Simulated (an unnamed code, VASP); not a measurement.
**KH3 in VASP and in the unnamed code**

File INCAR:

```
  ALGO = Normal
  EDIFF = 1E-7
  EDIFFG = -0.01
  ENCUT = 600
  GGA = PE
  IBRION = 2
  ISIF = 3
  ISMEAR = 0
  LASPH = T
  LCHARG = F
  LREAL = F
  LWAVE = F
  NELM = 60
  NSW = 100
  PREC = Accurate
  SIGMA = 0.1
```

The input KPOINTS:

```
k-points
0
Gamma
  12 12 12
```

POSCAR

```
KH3
1.0
    3.7706461549      0.0000000000      0.0000000000
    0.0000000000      3.7706461549      0.0000000000
    0.0000000000      0.0000000000      3.7706461549
K H
1 3
Direct
    0.0000000000      0.0000000000      0.0000000000
    0.0000000000      0.5000000000      0.5000000000
    0.5000000000      0.0000000000      0.5000000000
    0.5000000000      0.5000000000      0.0000000000
```

Input for the unnamed code:

```yaml
crystal:
  lattice:
    - [3.7706461549, 0.0, 0.0]
    - [0.0, 3.7706461549, 0.0]
    - [0.0, 0.0, 3.7706461549]
  atoms:
    - { symbol: K, position: [0.0, 0.0, 0.0] }
    - { symbol: H, position: [0.0, 0.5, 0.5] }
    - { symbol: H, position: [0.5, 0.0, 0.5] }
    - { symbol: H, position: [0.5, 0.5, 0.0] }
basis:
  ecutwfc: 420
kpoints:
  mp_grid: { grid: [12, 12, 12] }
hamiltonian:
  xc: pbe
scf:
  occupations: { method: gaussian, width: 0.1 }
output:
  forces: true
  stress: true
  eigenvalues: true
relax:
  adjacent_minimum: "off"
  f_tol: 0.01
  max_steps: 80
  cell: { stress_tol: 0.05 }
```

Alike in both runs: task relaxation of cell and atoms; functional PBE; k mesh 12 × 12 × 12; occupations gaussian, width 0.1 eV; no spin polarisation.

|  | VASP | unnamed code |
| --- | --- | --- |
| version | VASP 6.6.1 | unnamed code |
| potentials or method | VASP PAW PBE potentials, release 64 (K_sv, H) | scalar-relativistic, plane waves, PAW |
| plane-wave cutoff (eV) | 600 | 420 |
| valence electrons in the cell | 12 | 12 |

```tsv
	VASP	unnamed code	unnamed code less VASP
gap on the k mesh at the Fermi level, each at its own relaxed structure (eV)	none	none	-
relaxed volume (Å³/atom)	13.86	13.84	-0.013
relaxed length of the cell vector where the two differ most in proportion (Å)	3.813	3.812	-0.0012
```

A gap of «none» marks a metal or a gap that the smearing closes.

Run times:

- unnamed code: 12 s of wall time on 1 thread of an Arm Neoverse V1, started by `dft run input.yaml --threads 1 --pin off --max-ram 2560MiB --backend cpu --events-out ev --progress --plain --runs-dir out`.

Each run was timed once on a shared host, so it is rough. The unnamed code's time covers its whole relaxation, of 4 steps. The unnamed code was a development build. These times show the scale of the cost.
